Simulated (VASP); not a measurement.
# NaYSc2Br6 (Fm-3m) in VASP: single point with PBE

Aim: the single point of NaYSc2Br6 with PBE.

Program: VASP 6.6.1. These are calculated values, not measurements. Logs are shortened: lines on timing, memory, paths and dates and some standing lists are left out, and cuts for length are marked.

### Step 1. The cell of the first run

It takes space group Fm-3m (No. 225, cubic). The conventional cell has a = 10.756 Å, b = 10.756 Å, c = 10.756 Å, α = 90.00°, β = 90.00°, γ = 90.00°. Na (site symmetry m-3m) has 6 Br at 2.75 Å within 3.6 Å. Within 3.5 Å of Br (site symmetry 4mm) lie 1 Y at 2.63 Å and 1 Na at 2.75 Å. Y (site symmetry m-3m) has 6 Br at 2.63 Å within 3.5 Å. Within 5.0 Å of Sc (site symmetry -43m) lie 12 Br at 3.80 Å and 4 Na at 4.66 Å and 4 Y at 4.66 Å.

### Step 2. Single point, PBE

The input, INCAR:

```
SYSTEM = NaYSc2Br6
PREC = Accurate
ENCUT = 500
EDIFF = 1E-6
ISMEAR = 1
SIGMA = 0.0156
LREAL = .False.
LASPH = .True.
NELM = 120
ALGO = Normal
ISIF = 2
LWAVE = .False.
LCHARG = .False.
GGA = PE
NBANDS = 52
GGA_COMPAT = .False.
```

The input, KPOINTS:

```
Automatic mesh
0
Gamma
  4 4 4
  0 0 0
```

The input, POSCAR:

```
NaYSc2Br6
1.0
    0.0000000000      5.3778000000      5.3778000000
    5.3778000000      0.0000000000      5.3778000000
    5.3778000000      5.3778000000      0.0000000000
Na Br Y Sc
1 6 1 2
Direct
    0.5000000000      0.5000000000      0.5000000000
    0.7554000000      0.2446000000      0.2446000000
    0.2446000000      0.7554000000      0.2446000000
    0.2446000000      0.7554000000      0.7554000000
    0.7554000000      0.2446000000      0.7554000000
    0.2446000000      0.2446000000      0.7554000000
    0.7554000000      0.7554000000      0.2446000000
    0.0000000000      0.0000000000      0.0000000000
    0.2500000000      0.2500000000      0.2500000000
    0.7500000000      0.7500000000      0.7500000000
```

Potentials or basis: VASP PAW PBE potentials, release 64 (Na_pv, Br, Y_sv, Sc_sv).

Launch:

```bash
cat potpaw_PBE.64/Na_pv/POTCAR potpaw_PBE.64/Br/POTCAR potpaw_PBE.64/Y_sv/POTCAR potpaw_PBE.64/Sc_sv/POTCAR > POTCAR
mpirun -np 1 vasp_std > vasp.out
```

OUTCAR:

```text
SYSTEM = NaYSc2Br6
   PREC = Accurate
   ENCUT = 500
   EDIFF = 1E-6
   ISMEAR = 1
   LREAL = .False.
   LASPH = .True.
   NELM = 120
   ISIF = 2
   GGA = PE

 ion  position               nearest neighbor table
   1  0.500  0.500  0.500-   2 2.75   3 2.75   4 2.75   5 2.75   6 2.75   7 2.75
   2  0.755  0.245  0.245-   8 2.63   1 2.75
   3  0.245  0.755  0.245-   8 2.63   1 2.75
   4  0.245  0.755  0.755-   8 2.63   1 2.75
   5  0.755  0.245  0.755-   8 2.63   1 2.75
   6  0.245  0.245  0.755-   8 2.63   1 2.75
   7  0.755  0.755  0.245-   8 2.63   1 2.75
   8  0.000  0.000  0.000-   2 2.63   3 2.63   4 2.63   5 2.63   6 2.63   7 2.63
   9  0.250  0.250  0.250-
  10  0.750  0.750  0.750-

  LATTYP: Found a face centered cubic cell.
 ALAT       =    10.7556000000

  Lattice vectors:

 A1 = (   0.0000000000,   5.3778000000,   5.3778000000)
 A2 = (   5.3778000000,   0.0000000000,   5.3778000000)
 A3 = (   5.3778000000,   5.3778000000,   0.0000000000)

Analysis of symmetry for initial positions (statically):
=====================================================================
 Subroutine PRICEL returns:
 Original cell was already a primitive cell.

 Routine SETGRP: Setting up the symmetry group for a
 face centered cubic supercell.

 Subroutine GETGRP returns: Found 48 space group operations
 (whereof 48 operations were pure point group operations)
 out of a pool of 48 trial point group operations.

The static configuration has the point symmetry O_h .

Analysis of symmetry for dynamics (positions and initial velocities):
=====================================================================
 Subroutine PRICEL returns:
 Original cell was already a primitive cell.

 Routine SETGRP: Setting up the symmetry group for a
 face centered cubic supercell.

 Subroutine GETGRP returns: Found 48 space group operations
 (whereof 48 operations were pure point group operations)
 out of a pool of 48 trial point group operations.

The dynamic configuration has the point symmetry O_h .

 Subroutine INISYM returns: Found 48 space group operations
 (whereof 48 operations are pure point group operations),
 and found     1 'primitive' translations

----------------------------------------------------------------------------------------
[... 97 lines left out ...]
   NFREE  =      0    steps in history (QN), initial steepest desc. (CG)
   ISIF   =      2    stress and relaxation
   ISYM   =      2    0-nonsym 1-usesym 2-fastsym
   POTIM  = 0.5000    time-step for ionic-motion
   TEBEG  =    0.0;   TEEND  =   0.0 temperature during run
   PSTRESS=    0.0 pullay stress
   NELECT =      82.0000    total number of electrons
   NUPDOWN=      -1.0000    fix difference up-down
   EMIN   =  10.00;   EMAX   =-10.00  energy-range for DOS
   EFERMI =   0.00;   METHOD = LEGACY
   ISMEAR =     1;   SIGMA  =   0.02  broadening in eV -4-tet -1-fermi 0-gaus
   EFERMI_NEDOS =   21; number of points for ismear=-14 and -15
   IALGO  =     38    algorithm
   IMIX   =      4    mixing-type and parameters
     AMIX     =   0.40;   BMIX     =  1.00
     AMIX_MAG =   1.60;   BMIX_MAG =  1.00
  volume/ion in A,a.u.               =      31.11       209.91
  Fermi-wavevector in a.u.,A,eV,Ry     =   1.049699  1.983644 14.991826  1.101868
  Thomas-Fermi vector in A             =   2.184672
   LORBIT       =      0    0 simple, 1 ext, 2 COOP (PROOUT), +10 PAW based schemes
   GGA     = PE    functional components
   LHFCALC =     F    Hartree Fock is set to
   AEXX    =    0.0000 exact exchange contribution
   IVDW    =     0    specifies the selected vdW correction
   LEPSILON=     F    determine dielectric tensor
   LRPA    =     F    only Hartree local field effects (RPA)
 non-spin polarized calculation
 Methfessel and Paxton  Order N= 1 SIGMA  =   0.02
  energy-cutoff  :      500.00
  volume of cell :      311.06
 maximum number of plane-waves:      7916
   NGX = 27   NGY = 27   NGZ = 27

 number of electron      81.9999996 magnetization

 Free energy of the ion-electron system (eV)
  ---------------------------------------------------
  ext. energy  EPLUGINS =         0.00000000
  ---------------------------------------------------
  free energy    TOTEN  =       -37.44730107 eV

  energy without entropy =      -37.44709956  energy(sigma->0) =      -37.44723390

 E-fermi :   3.3445     XC(G=0):  -8.3201

 val. band max:        3.3354869243   @ k =   0.5000   0.2500   0.0000
 cond. band min:       3.3490719222   @ k =  -0.2500   0.2500   0.0000
 fundamental gap:      0.0135849979
 Fermi energy:         3.3445083276

 k-point     1 :       0.0000    0.0000    0.0000
  band No.  band energies     occupation
      1     -48.2488      2.00000
      2     -48.2488      2.00000
      3     -40.5235      2.00000
      4     -26.8700      2.00000
      5     -26.8700      2.00000
      6     -26.8700      2.00000
[... 429 lines left out ...]
     51       4.0541      0.00000
     52       5.0140      0.00000

------------------------ aborting loop because EDIFF is reached ----------------------------------------

  FORCE on cell =-STRESS in cart. coord.  units (eV):
  Direction    XX          YY          ZZ          XY          YZ          ZX
  --------------------------------------------------------------------------------------
  -------------------------------------------------------------------------------------
  Total        5.7413102      5.7413102      5.7413102     -0.0000000     -0.0000000      0.0000000
  in kB       29.5717932     29.5717932     29.5717932     -0.0000000     -0.0000000      0.0000000
  external PRESSURE =      29.5717932 kB  Pullay stress =       0.0000000 kB

 VOLUME and BASIS-vectors are now :
 -----------------------------------------------------------------------------
  energy-cutoff  :      500.00
  volume of cell :      311.06
      direct lattice vectors                 reciprocal lattice vectors
     0.000000000  5.377800000  5.377800000    -0.092974822  0.092974822  0.092974822
     5.377800000  0.000000000  5.377800000     0.092974822 -0.092974822  0.092974822
     5.377800000  5.377800000  0.000000000     0.092974822  0.092974822 -0.092974822

 POSITION                                       TOTAL-FORCE (eV/Angst)
 -----------------------------------------------------------------------------------
      5.37780      5.37780      5.37780         0.000000      0.000000     -0.000000
      2.63082      5.37780      5.37780         1.023371      0.000000     -0.000000
      5.37780      2.63082      5.37780         0.000000      1.023371     -0.000000
      8.12478      5.37780      5.37780        -1.023371      0.000000     -0.000000
      5.37780      8.12478      5.37780         0.000000     -1.023371     -0.000000
      5.37780      5.37780      2.63082         0.000000      0.000000      1.023371
      5.37780      5.37780      8.12478         0.000000      0.000000     -1.023371
      0.00000      0.00000      0.00000         0.000000      0.000000     -0.000000
      2.68890      2.68890      2.68890         0.000000     -0.000000     -0.000000
      8.06670      8.06670      8.06670         0.000000     -0.000000     -0.000000
 -----------------------------------------------------------------------------------
    total drift:                               -0.000000     -0.000000      0.000000

  FREE ENERGIE OF THE ION-ELECTRON SYSTEM (eV)
  ---------------------------------------------------
  free  energy   TOTEN  =       -37.4473010734 eV

  energy  without entropy=      -37.4470995621  energy(sigma->0) =      -37.44723390
```

OSZICAR:

```text
N       E                     dE             d eps       ncg     rms          rms(c)
DAV:   1     0.104565105614E+04    0.10457E+04   -0.34507E+04   832   0.142E+03
DAV:   2     0.116218426630E+03   -0.92943E+03   -0.91263E+03   880   0.436E+02
[... 10 lines left out ...]
DAV:  13    -0.374469980019E+02   -0.26765E-02   -0.34759E-03  1160   0.192E-01    0.349E-01
DAV:  14    -0.374469411691E+02    0.56833E-04   -0.11637E-02  1100   0.385E-01    0.185E-01
DAV:  15    -0.374470980462E+02   -0.15688E-03   -0.36948E-03  1028   0.215E-01    0.818E-02
DAV:  16    -0.374472395709E+02   -0.14152E-03   -0.38606E-04  1312   0.687E-02    0.857E-02
DAV:  17    -0.374472890932E+02   -0.49522E-04   -0.20729E-04   960   0.419E-02    0.475E-02
DAV:  18    -0.374473020242E+02   -0.12931E-04   -0.25864E-05  1224   0.201E-02    0.834E-03
DAV:  19    -0.374473010734E+02    0.95074E-06   -0.48180E-06   824   0.708E-03
   1 F= -.37447301E+02 E0= -.37447234E+02  d E =-.201511E-03
```

It took 4.5 min on 1 thread of Intel Xeon 8481C, shared host; peak memory 0.51 GiB.

What came out:

```yaml
Free_energy: -37.4473 eV
Pressure: 3.0 GPa
Largest_force: 1.023 eV/Å
Band_gap_on_the_k_mesh: zero (bands 41 and 42 overlap by 0.35 eV)
```

Forces on the atoms (eV/Å):
```
Na   0.000  0.000  0.000
Br   1.023  0.000  0.000
Br   0.000  1.023  0.000
Br  -1.023  0.000  0.000
Br   0.000 -1.023  0.000
Br   0.000  0.000  1.023
Br   0.000  0.000 -1.023
Y    0.000  0.000  0.000
Sc   0.000  0.000  0.000
Sc   0.000  0.000  0.000
```

Caveat: forces of over 1 eV/Å act on the atoms, so gaps and moduli don't describe the material at rest.
